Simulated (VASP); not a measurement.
# Te: relaxation of cell and atoms with PBEsol

The system is Te.

```
Te
1.0
     3.06000    0.00000    0.00000
     0.00000    3.06000    0.00000
     0.00000    0.00000    3.06000
Te
1
Direct
  0.00000 0.00000 0.00000
```

This isn't the form of Te at room conditions, which is trigonal, of chains.

* Program: VASP 6.6.1
* Task: relaxation of cell and atoms
* Functional: PBEsol
* Potentials or basis: VASP PAW PBE potentials, release 64 (Te)
* Cutoff: 600 eV
* k mesh: 15 × 15 × 15
* Occupations: fermi-dirac, width 0.05 eV
* Spin: no spin polarisation
* Target pressure: 60 GPa
* Dipole correction: no
* Further INCAR settings: ALGO = Normal; EDIFF = 1e-07; IBRION = 2; EDIFFG = -0.02; NSW = 80; ISIF = 3

The relaxed volume is 20.68 Å³/atom. The relaxed cell is a = 2.745 Å, b = 2.745 Å, c = 2.745 Å, α = 90.00°, β = 90.00°, γ = 90.00° and the space group after relaxing (to 0.1 Å) is Pm-3m (No. 221). The energy change on relaxing (the run minimises the enthalpy) is +1337.9 meV/atom, the ionic steps are 19 and the pressure after relaxing is 59.9 GPa. The band gap on the k mesh is zero (bands 3 and 4 overlap by 8.82 eV).

Step by step:
| step | energy change (eV) | largest force (eV/Å) | pressure (GPa) | volume (Å³) |
| --- | --- | --- | --- | --- |
| 1 | 0.0000 | 0.0000 | 6.20 | 28.65 |
| 2 | 106.9826 | 0.0000 | 6807.98 | 4.41 |
| 3 | 0.3061 | 0.0000 | 22.17 | 24.96 |
| 4 | 0.4638 | 0.0000 | 28.74 | 23.96 |
| 5 | 1.4204 | 0.0000 | 62.72 | 20.46 |
| 6 | 1.3324 | 0.0000 | 59.66 | 20.69 |
| 7 | 1.3326 | 0.0000 | 59.66 | 20.69 |
| 8 | 1.3332 | 0.0000 | 59.67 | 20.69 |
| 9 | 1.3332 | 0.0000 | 59.68 | 20.69 |
| 10 | 1.3332 | 0.0000 | 59.68 | 20.69 |
| 11 | 1.3332 | 0.0000 | 59.68 | 20.69 |
| 12 | 1.3332 | 0.0000 | 59.68 | 20.69 |
| 13 | 1.3333 | 0.0000 | 59.69 | 20.69 |
| 14 | 1.3333 | 0.0000 | 59.69 | 20.69 |
| 15 | 1.3335 | 0.0000 | 59.69 | 20.69 |
| 16 | 1.3338 | 0.0000 | 59.70 | 20.69 |
| 17 | 1.3344 | 0.0000 | 59.72 | 20.69 |
| 18 | 1.3356 | 0.0000 | 59.77 | 20.69 |
| 19 | 1.3379 | 0.0000 | 59.85 | 20.68 |

Final structure:
```
Te
1.0
     2.74483    0.00000    0.00000
     0.00000    2.74483    0.00000
     0.00000    0.00000    2.74483
Te
1
Direct
  0.00000 0.00000 0.00000
```

Levels at points of the mesh, in eV from the Fermi level:
```
           k point  band 1  band 2  band 3  band 4  band 5  band 6  band 7
(0.00, 0.00, 0.00)  -18.28    1.62    1.62    1.62    5.53    5.53    8.51
```

It took 70 s on 1 thread of AMD EPYC 9R45 96-Core Processor (Zen 5), with other jobs on the host, peak memory 0.17 GiB.

Caveat: the cell is relaxed towards a set pressure, so the run minimises the enthalpy, not the energy; the volume moved by over 15 % at a fixed basis, so the end points are rough; the PAW data sets were made with another functional, which shifts forces and pressure a little; spin-orbit coupling is left out, which moves the levels of the heavy elements.
